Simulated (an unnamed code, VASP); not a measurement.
## LaTi6N8 in VASP and in the unnamed code

File INCAR:

```
SYSTEM = LaTi6N8
ALGO = Normal
EDIFF = 1E-6
ENCUT = 520
GGA = CA
GGA_COMPAT = .FALSE.
ISIF = 2
ISMEAR = 1
LASPH = .TRUE.
LCHARG = .FALSE.
LMAXMIX = 6
LREAL = .FALSE.
LWAVE = .FALSE.
NBANDS = 74
NELM = 200
PREC = Accurate
SIGMA = 0.1
```

Contents of KPOINTS:

```
k-points
0
G
  4 4 4
  0 0 0
```

Contents of POSCAR:

```
LaTi6N8
1.0
    0.0000000000      4.2465873500      4.2465873500
    4.2465873500      0.0000000000      4.2465873500
    4.2465873500      4.2465873500      0.0000000000
Ti N La
6 8 1
Direct
    0.0072693500     -0.0068979800      0.0004081600
   -0.0082379800      0.4965384100      0.0073304300
   -0.0083172500      0.4965081400      0.5056708100
    0.5038138500      0.0086236900     -0.0065219400
    0.5038476300      0.0086623900      0.4951746500
    0.4978155200      0.5025690900      0.0004149600
    0.2673093300      0.2693302800      0.2322847900
    0.2415863600      0.2481160200      0.7557374400
    0.2563451300      0.7441437100      0.2176973600
    0.2562713200      0.7440548400      0.7830858700
    0.7434749300      0.2568882500      0.2251561200
    0.7434809600      0.2569356600      0.7756292100
    0.7522991900      0.7587842100      0.2450613700
    0.7310448700      0.7330670400      0.7685350300
    0.0117020900     -0.0113295000      0.5004123000
```

Input for the unnamed code:

```yaml
crystal:
  lattice:
    - [0.0, 4.24658735, 4.24658735]
    - [4.24658735, 0.0, 4.24658735]
    - [4.24658735, 4.24658735, 0.0]
  atoms:
    - { symbol: Ti, position: [0.00726935, -0.00689798, 0.00040816] }
    - { symbol: "N", position: [0.26730933, 0.26933028, 0.23228479] }
    - { symbol: La, position: [0.01170209, -0.0113295, 0.5004123] }
    - { symbol: "N", position: [0.24158636, 0.24811602, 0.75573744] }
    - { symbol: Ti, position: [-0.00823798, 0.49653841, 0.00733043] }
    - { symbol: "N", position: [0.25634513, 0.74414371, 0.21769736] }
    - { symbol: Ti, position: [-0.00831725, 0.49650814, 0.50567081] }
    - { symbol: "N", position: [0.25627132, 0.74405484, 0.78308587] }
    - { symbol: Ti, position: [0.50381385, 0.00862369, -0.00652194] }
    - { symbol: "N", position: [0.74347493, 0.25688825, 0.22515612] }
    - { symbol: Ti, position: [0.50384763, 0.00866239, 0.49517465] }
    - { symbol: "N", position: [0.74348096, 0.25693566, 0.77562921] }
    - { symbol: Ti, position: [0.49781552, 0.50256909, 0.00041496] }
    - { symbol: "N", position: [0.75229919, 0.75878421, 0.24506137] }
    - { symbol: "N", position: [0.73104487, 0.73306704, 0.76853503] }
basis:
  ecutwfc: 420
  xc_grid: 2
hamiltonian:
  xc: lda
  pseudopotentials: { kind: paw, paw: { folder: soft_1 } }
kpoints:
  mp_grid: { grid: [4, 4, 4] }
scf:
  occupations: { method: methfessel_paxton, width: 0.1 }
  max_iter: 190
output:
  forces: true
  eigenvalues: true
checkpoint:
  write: "../q0.start.lda.run"
  compress: false
  write_wavefunctions: false
  write_every: 100000
```

Alike in both runs: task single point; functional LDA; k mesh 4 × 4 × 4; occupations methfessel-paxton of order 1, width 0.1 eV; no spin polarisation.

|  | VASP | unnamed code |
| --- | --- | --- |
| version | VASP 6.6.1 | unnamed code |
| potentials or method | VASP PAW LDA potentials, release 64 (Ti_sv, N, La) | plane-wave PAW DFT |
| plane-wave cutoff (eV) | 520 | 420 |
| valence electrons in the cell | 123 | 123 |

```tsv
	VASP	unnamed code	unnamed code less VASP
rms of the force components (eV/Å)	0.091	0.103	+0.0122
```

The unnamed code warns that its potentials were made for another functional, while VASP's fit it. LDA's correlation is that of Perdew and Zunger in VASP and of Perdew and Wang (1992) in the unnamed code.

Neither program's run includes spin-orbit coupling.

How long it took:

|  | VASP | unnamed code |
| --- | --- | --- |
| wall time | not given | 6.1 s |
| run on | 1 core | 8 threads |
| processor | virtual AMD Turin | Arm Neoverse V2 |
| launch command | `mpirun -np 1 vasp_std > vasp.out` | `dft run input.yaml --threads 8 --pin off --max-ram 19783MiB --backend cpu --events-out ev --progress --plain --runs-dir out` |

Each time is that of a single run on a host shared with other jobs, which can slow it. A run may also have computed things that aren't shown. The unnamed code was a development build.
